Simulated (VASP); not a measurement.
# NaH20BrO10 in VASP: notebook, part 2 of 2

VASP 6.6.1. Earlier steps stand in the parts before.

### 4 Single point, PBE+D3(BJ)

The input, INCAR:

```
SYSTEM = NaH20BrO10
  PREC = Accurate
  ENCUT = 520
  EDIFF = 1E-6
  ISMEAR = -1
  SIGMA = 0.02
  LREAL = Auto
  LASPH = .True.
  NELM = 120
  ALGO = Normal
  ISIF = 2
  LWAVE = .False.
  LCHARG = .False.
  GGA = PE
  IVDW = 12
  NBANDS = 69
  GGA_COMPAT = .False.
```

The input, KPOINTS:

```
Automatic mesh
0
Gamma
  1 1 1
  0 0 0
```

The input, POSCAR:

```
NaH20BrO10
1.0
    7.6471670000      0.0000000000      0.0000000000
    0.0000000000      7.6471670000      0.0000000000
    0.0000000000      0.0000000000      7.6471670000
O H Na Br
10 20 1 1
Direct
    0.6652136667      0.7465509776      0.5011267571
    0.0430616985     -0.1139376190      0.6421986077
    0.1559793320      0.5474184100      0.3473443172
    0.4912538199      0.5889632069      0.1720637198
    0.8540809950      0.3466904803      0.4262885850
    0.2011463853      0.6150643761     -0.0673452012
    0.8095808552      0.6004184295      0.8623978004
    0.2645685651      0.1506570996      0.1359980762
    0.3499596648     -0.0650567720      0.8311705498
    0.9909029056     -0.0276965313      0.2866159455
    0.7967787286      0.7259420384      0.5019505916
    0.6494692740      0.7223851656      0.3790684838
    0.0523592593     -0.1007562670      0.5167011522
   -0.0711636087     -0.0835995866      0.6877448864
    0.0570799618      0.6088136953      0.2960835039
    0.1126822521      0.4340300140      0.3934528957
    0.3815661408      0.5569905823      0.2183815261
    0.5126081332      0.5093520254      0.0788004237
    0.8081162606      0.2917551036      0.5283525258
    0.7872980935      0.4615434709      0.4431837307
    0.2619793709      0.7037115836     -0.0067737503
    0.1206721391      0.5732841979      0.0171959106
    0.7954579781      0.4734040724      0.8260052383
    0.9114878752      0.6291087928      0.7819366309
    0.3647233021      0.1649761278      0.2162892480
    0.2930627774      0.0769696804      0.0396617466
    0.4008412527      0.0476516336      0.8222391377
    0.2254037345     -0.0440032237      0.7799751202
    0.9063617939      0.0539546214      0.2341782257
    1.0919599376      0.0343525910      0.2500533858
    0.5584159467      0.7237712999      0.7853496596
    0.6114028895      0.2687269678      0.7888542254
```

Potentials or basis: VASP PAW PBE potentials, release 64 (O, H, Na_pv, Br).

On the command line:

```
$ cat potpaw_PBE.64/O/POTCAR potpaw_PBE.64/H/POTCAR potpaw_PBE.64/Na_pv/POTCAR potpaw_PBE.64/Br/POTCAR > POTCAR
$ mpirun -np 1 vasp_gam > vasp.out
```

OUTCAR:

```text
SYSTEM = NaH20BrO10
   PREC = Accurate
   ENCUT = 520
   EDIFF = 1E-6
   ISMEAR = -1
   LREAL = Auto
   LASPH = .True.
   NELM = 120
   ISIF = 2
   GGA = PE
   IVDW = 12
 IVDW          = 12

 ion  position               nearest neighbor table
   1  0.665  0.747  0.501-  12 0.96  11 1.02  31 2.33
   2  0.043  0.886  0.642-  13 0.97  14 0.97
   3  0.156  0.547  0.347-  15 0.97  16 0.99
   4  0.491  0.589  0.172-  17 0.94  18 0.95
   5  0.854  0.347  0.426-  19 0.95  20 1.02
   6  0.201  0.615  0.933-  21 0.94  22 0.95
   7  0.810  0.600  0.862-  23 1.02  24 1.02  31 2.22
   8  0.265  0.151  0.136-  26 0.95  25 0.99
   9  0.350  0.935  0.831-  27 0.95  28 1.04  31 2.30
  10  0.991  0.972  0.287-  30 0.95  29 0.98
  11  0.797  0.726  0.502-   1 1.02
  12  0.649  0.722  0.379-   1 0.96
  13  0.052  0.899  0.517-   2 0.97
  14  0.929  0.916  0.688-   2 0.97
  15  0.057  0.609  0.296-   3 0.97
  16  0.113  0.434  0.393-   3 0.99
[... 12 lines left out ...]
  29  0.906  0.054  0.234-  10 0.98
  30  0.092  0.034  0.250-  10 0.95
  31  0.558  0.724  0.785-   7 2.22   9 2.30   1 2.33
  32  0.611  0.269  0.789-

  LATTYP: Found a simple cubic cell.
 ALAT       =     7.6471670000

  Lattice vectors:

 A1 = (   7.6471670000,   0.0000000000,   0.0000000000)
 A2 = (   0.0000000000,   7.6471670000,   0.0000000000)
 A3 = (   0.0000000000,   0.0000000000,   7.6471670000)

Analysis of symmetry for initial positions (statically):
=====================================================================
 Subroutine PRICEL returns:
 Original cell was already a primitive cell.

 Routine SETGRP: Setting up the symmetry group for a
 simple cubic supercell.

 Subroutine GETGRP returns: Found  1 space group operations
 (whereof  1 operations were pure point group operations)
 out of a pool of 48 trial point group operations.

The static configuration has the point symmetry C_1 .

Analysis of symmetry for dynamics (positions and initial velocities):
=====================================================================
 Subroutine PRICEL returns:
 Original cell was already a primitive cell.

 Routine SETGRP: Setting up the symmetry group for a
 simple cubic supercell.

 Subroutine GETGRP returns: Found  1 space group operations
 (whereof  1 operations were pure point group operations)
 out of a pool of 48 trial point group operations.

The dynamic configuration has the point symmetry C_1 .

 Subroutine INISYM returns: Found  1 space group operations
 (whereof  1 operations are pure point group operations),
 and found     1 'primitive' translations

----------------------------------------------------------------------------------------

                                     Primitive cell

  volume of cell :     447.1999

  direct lattice vectors                    reciprocal lattice vectors
     7.647167000  0.000000000  0.000000000     0.130767381  0.000000000  0.000000000
     0.000000000  7.647167000  0.000000000     0.000000000  0.130767381  0.000000000
     0.000000000  0.000000000  7.647167000     0.000000000  0.000000000  0.130767381

  length of vectors
     7.647167000  7.647167000  7.647167000     0.130767381  0.130767381  0.130767381

  position of ions in fractional coordinates (direct lattice)
     0.665213667  0.746550978  0.501126757
     0.043061698  0.886062381  0.642198608
     0.155979332  0.547418410  0.347344317
     0.491253820  0.588963207  0.172063720
     0.854080995  0.346690480  0.426288585
     0.201146385  0.615064376  0.932654799
[... 24 lines left out ...]
     0.558415947  0.723771300  0.785349660
     0.611402889  0.268726968  0.788854225

  ion indices of the primitive-cell ions
   primitive index   ion index
                 1           1
                 2           2
                 3           3
                 4           4
                 5           5
                 6           6
[... 24 lines left out ...]
                31          31
                32          32

----------------------------------------------------------------------------------------

 KPOINTS: Automatic mesh

Automatic generation of k-mesh.
 Grid dimensions read from file:
 generate k-points for:    1    1    1

 Generating k-lattice:

  Cartesian coordinates                     Fractional coordinates (reciprocal lattice)
     0.130767381  0.000000000  0.000000000     1.000000000  0.000000000  0.000000000
     0.000000000  0.130767381  0.000000000     0.000000000  1.000000000  0.000000000
     0.000000000  0.000000000  0.130767381     0.000000000  0.000000000  1.000000000

  Length of vectors
     0.130767381  0.130767381  0.130767381

  Shift w.r.t. Gamma in fractional coordinates (k-lattice)
     0.000000000  0.000000000  0.000000000

 Subroutine IBZKPT returns following result:
 ===========================================

 Found      1 irreducible k-points:

 Following reciprocal coordinates:
            Coordinates               Weight
  0.000000  0.000000  0.000000      1.000000
   k-points           NKPTS =      1   k-points in BZ     NKDIM =      1   number of bands    NBANDS=     69
   number of dos      NEDOS =    301   number of ions     NIONS =     32
   total plane-waves  NPLWV = 216000
   dimension x,y,z NGX =    60 NGY =   60 NGZ =   60
   dimension x,y,z NGXF=   120 NGYF=  120 NGZF=  120
   ions per type =              10  20   1   1
   NGX,Y,Z   is equivalent  to a cutoff of  13.04, 13.04, 13.04 a.u.
   NGXF,Y,Z  is equivalent  to a cutoff of  26.09, 26.09, 26.09 a.u.
 SYSTEM =  NaH20BrO10
   PREC   = accura    normal or accurate (medium, high low for compatibility)
   ISTART =      0    job   : 0-new  1-cont  2-samecut
   ICHARG =      2    charge: 1-file 2-atom 10-const
   ISPIN  =      1    spin polarized calculation?
   LNONCOLLINEAR =      F non collinear calculations
   LSORBIT =      F    spin-orbit coupling
   LASPH  =      T    aspherical Exc in radial PAW
   ENCUT  =  520.0 eV  38.22 Ry    6.18 a.u.  14.22 14.22 14.22*2*pi/ulx,y,z
   NELM   =    120;   NELMIN=  2; NELMDL= -5     # of ELM steps
   EDIFF  = 0.1E-05   stopping-criterion for ELM
   LREAL  =      T    real-space projection
   EDIFFG = 0.1E-04   stopping-criterion for IOM
   NSW    =      0    number of steps for IOM
   IBRION =     -1    ionic relax: 0-MD 1-quasi-New 2-CG
   NFREE  =      0    steps in history (QN), initial steepest desc. (CG)
   ISIF   =      2    stress and relaxation
   ISYM   =      2    0-nonsym 1-usesym 2-fastsym
   POTIM  = 0.5000    time-step for ionic-motion
   TEBEG  =    0.0;   TEEND  =   0.0 temperature during run
   PSTRESS=    0.0 pullay stress
   NELECT =      94.0000    total number of electrons
   NUPDOWN=      -1.0000    fix difference up-down
   EMIN   =  10.00;   EMAX   =-10.00  energy-range for DOS
   EFERMI =   0.00;   METHOD = LEGACY
   ISMEAR =    -1;   SIGMA  =   0.02  broadening in eV -4-tet -1-fermi 0-gaus
   EFERMI_NEDOS =   21; number of points for ismear=-14 and -15
   IALGO  =     38    algorithm
   IMIX   =      4    mixing-type and parameters
     AMIX     =   0.40;   BMIX     =  1.00
     AMIX_MAG =   1.60;   BMIX_MAG =  1.00
  volume/ion in A,a.u.               =      13.97        94.31
  Fermi-wavevector in a.u.,A,eV,Ry     =   0.973383  1.839426 12.891160  0.947474
  Thomas-Fermi vector in A             =   2.103757
   LORBIT       =      0    0 simple, 1 ext, 2 COOP (PROOUT), +10 PAW based schemes
   GGA     = PE    functional components
   LHFCALC =     F    Hartree Fock is set to
   AEXX    =    0.0000 exact exchange contribution
   IVDW    =    12    specifies the selected vdW correction
   LEPSILON=     F    determine dielectric tensor
   LRPA    =     F    only Hartree local field effects (RPA)
 non-spin polarized calculation
  energy-cutoff  :      520.00
  volume of cell :      447.20
 maximum number of plane-waves:      6027
 NGX is ok and might be reduce to    60

 number of electron      94.0000004 magnetization

 Free energy of the ion-electron system (eV)
  ---------------------------------------------------
  ext. energy  EPLUGINS =         0.00000000
  ---------------------------------------------------
  free energy    TOTEN  =      -150.19018783 eV

  energy without entropy =     -150.19018783  energy(sigma->0) =     -150.19018783

 E-fermi :  -2.6414     XC(G=0):  -6.0605

 val. band max:       -3.1240226626   @ k =   0.0000   0.0000   0.0000
 cond. band min:       0.2294637054   @ k =   0.0000   0.0000   0.0000
 fundamental gap:      3.3534863680
 Fermi energy:        -2.6413958275

 k-point     1 :       0.0000    0.0000    0.0000
  band No.  band energies     occupation
      1     -24.9863      2.00000
      2     -24.9612      2.00000
      3     -24.9214      2.00000
      4     -23.3406      2.00000
      5     -23.1083      2.00000
      6     -22.8861      2.00000
[... 51 lines left out ...]
     58       4.8128      0.00000
     59       4.9389      0.00000
 [bands above 59 left out]

------------------------ aborting loop because EDIFF is reached ----------------------------------------

 Edisp (eV)   -1.09607

 E8    (eV) :    -0.2751

  FORCE on cell =-STRESS in cart. coord.  units (eV):
  Direction    XX          YY          ZZ          XY          YZ          ZX
  --------------------------------------------------------------------------------------
  -------------------------------------------------------------------------------------
  Total       0.60325     0.74381     2.21100     5.31469    -0.56640    -1.27887
  in kB       2.16124     2.66485     7.92131    19.04087    -2.02922    -4.58179
  external pressure =        4.25 kB  Pullay stress =        0.00 kB

 VOLUME and BASIS-vectors are now :
 -----------------------------------------------------------------------------
  energy-cutoff  :      520.00
  volume of cell :      447.20
      direct lattice vectors                 reciprocal lattice vectors
     7.647167000  0.000000000  0.000000000     0.130767381  0.000000000  0.000000000
     0.000000000  7.647167000  0.000000000     0.000000000  0.130767381  0.000000000
     0.000000000  0.000000000  7.647167000     0.000000000  0.000000000  0.130767381

 POSITION                                       TOTAL-FORCE (eV/Angst)
 -----------------------------------------------------------------------------------
      5.08700      5.70900      3.83220         2.591007     -0.462788      0.406346
      0.32930      6.77587      4.91100         0.540958     -0.576587      1.357494
      1.19280      4.18620      2.65620         0.395050     -0.335720      0.121086
      3.75670      4.50390      1.31580         1.852773      1.434472      0.169829
      6.53130      2.65120      3.25990        -0.583745      2.504111     -0.613484
      1.53820      4.70350      7.13217        -0.110467     -0.626526     -1.571685
[... 24 lines left out ...]
      4.27030      5.53480      6.00570        -0.538496     -0.101653     -0.118845
      4.67550      2.05500      6.03250        -0.102612     -0.351149     -0.072371
 -----------------------------------------------------------------------------------
    total drift:                                0.009056      0.009385      0.008625

  FREE ENERGIE OF THE ION-ELECTRON SYSTEM (eV)
  ---------------------------------------------------
  free  energy   TOTEN  =      -151.2862553155 eV

  energy  without entropy=     -151.2862553155  energy(sigma->0) =     -151.28625532
```

Run time: 70 s. Hardware: 1 thread of Intel Xeon 8481C, shared host; peak memory 0.48 GiB.

What came out:

| Quantity | Value |
| --- | --- |
| Free energy | -151.2863 eV |
| Pressure | 0.4 GPa |
| Largest force | 2.837 eV/Å |
| Band gap on the k mesh | 3.35 eV |
| Dispersion energy per atom | -0.034 eV |

Forces in eV/Å, atoms in the order of the input:
```
O    2.591 -0.463  0.406
O    0.541 -0.577  1.357
O    0.395 -0.336  0.121
O    1.853  1.434  0.170
O   -0.584  2.504 -0.613
O   -0.110 -0.627 -1.572
O    1.988 -0.372 -1.622
O   -0.342  1.109  1.935
O   -2.739 -0.714 -0.186
O   -1.806 -0.408  0.047
H   -1.440  0.619  0.563
H   -1.182 -0.157 -1.198
H   -0.677  0.546 -0.676
H   -0.124  0.456 -0.523
H   -0.053 -0.223  0.152
H   -0.302  0.798 -0.393
H   -1.897 -0.470  0.912
H    0.292 -0.963 -0.831
H   -0.464 -1.213  1.327
H    0.851 -1.527 -0.671
H    0.834  1.276  0.652
H   -0.862 -0.736  0.728
H   -0.546  0.543  0.660
H   -0.772  0.164  1.302
H   -0.382 -0.267 -0.882
H    0.791 -0.912 -0.809
H    1.352  1.794 -0.383
H    1.549 -1.041  0.258
H   -0.344 -0.483  0.554
H    2.231  0.696 -0.596
Na  -0.538 -0.102 -0.119
Br  -0.103 -0.351 -0.072
```

Caveat: the k points lie up to 0.82 Å⁻¹ apart.

### 5 Summary

```csv
cell,gap on the mesh (eV),pressure (GPa),largest force (eV/Å)
"as given, atomic positions A",3.45,0.0,4.11
"as given, atomic positions B",2.91,-0.3,4.07
"as given, atomic positions C",3.35,0.4,2.84
```

Alike in all rows: task single point; level PBE+D3(BJ); potentials or basis VASP PAW PBE potentials, release 64 (O, H, Na_pv, Br); no spin polarisation; k mesh 1 × 1 × 1; cutoff (eV) 520; smearing fermi-dirac 0.02 eV.

Caveats: all runs use coarse meshes; the atoms stand as in a frame of molecular dynamics (at least some runs).

Absolute energies hang on the potentials; compare differences alone.
